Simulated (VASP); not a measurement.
Wanted: the native input for a VASP 6.6.1 run.

```
Task                   : single point
Functional             : PBE
Potentials or basis    : VASP PAW PBE potentials, release 64 (S, Sn_d, Hf_pv)
Cutoff                 : 400 eV
k mesh                 : 12 × 12 × 1
Occupations            : gaussian, width 0.04 eV
Spin                   : no spin polarisation
Dipole correction      : yes
Further INCAR settings : ALGO = Normal; EDIFF = 1e-06; NBANDS = 33; NELMDL = -8
```

The structure of HfSnS4 (an interface model) lies in POSCAR:

```
HfSnS4
1.0
    3.6429136821      0.0000000000      0.0000000000
   -1.8214568411      3.1548557925      0.0000000000
    0.0000000000      0.0000000000     24.0400000000
S Sn Hf
4 1 1
Direct
    0.3333333333      0.6666666667      0.3149468890
    0.6666666667      0.3333333333      0.4387816195
    0.0000000000      0.0000000000      0.5647930928
    0.3333333333      0.6666666667      0.6847847205
    0.0000000000      0.0000000000      0.3768915125
    0.6666666667      0.3333333333      0.6247938463
```

One way to write it, as run:

INCAR

```
PREC = Accurate ; ENCUT = 400
EDIFF = 1E-6 ; ISMEAR = 0
SIGMA = 0.04 ; LREAL = False
LASPH = True ; NELM = 120
ALGO = Normal ; ISIF = 2
LWAVE = False ; LCHARG = True
LDIPOL = True ; IDIPOL = 3
DIPOL = 0.5 0.5 0.501 ; GGA = PE
LELF = True ; LVHAR = True
LVACPOTAV = True ; NBANDS = 33
GGA_COMPAT = False ; NELMDL = -8
```

KPOINTS

```
regular mesh
0
Gamma
  12 12 1
```

Potentials or basis: VASP PAW PBE potentials, release 64 (S, Sn_d, Hf_pv).

The run is started by

```console
$ cat potpaw_PBE.64/S/POTCAR potpaw_PBE.64/Sn_d/POTCAR potpaw_PBE.64/Hf_pv/POTCAR > POTCAR
$ mpirun -np 1 vasp_std > vasp.out
```

Results of the run:

- Largest force: 0.095 eV/Å
- Band gap on the k mesh: 1.20 eV (least direct gap 1.72 eV)

Caveat: spin-orbit coupling is left out, which moves the levels of the heavy elements.

It took 4.7 min on 1 thread of Intel Xeon 8481C, on a shared host, peak memory 0.35 GiB.
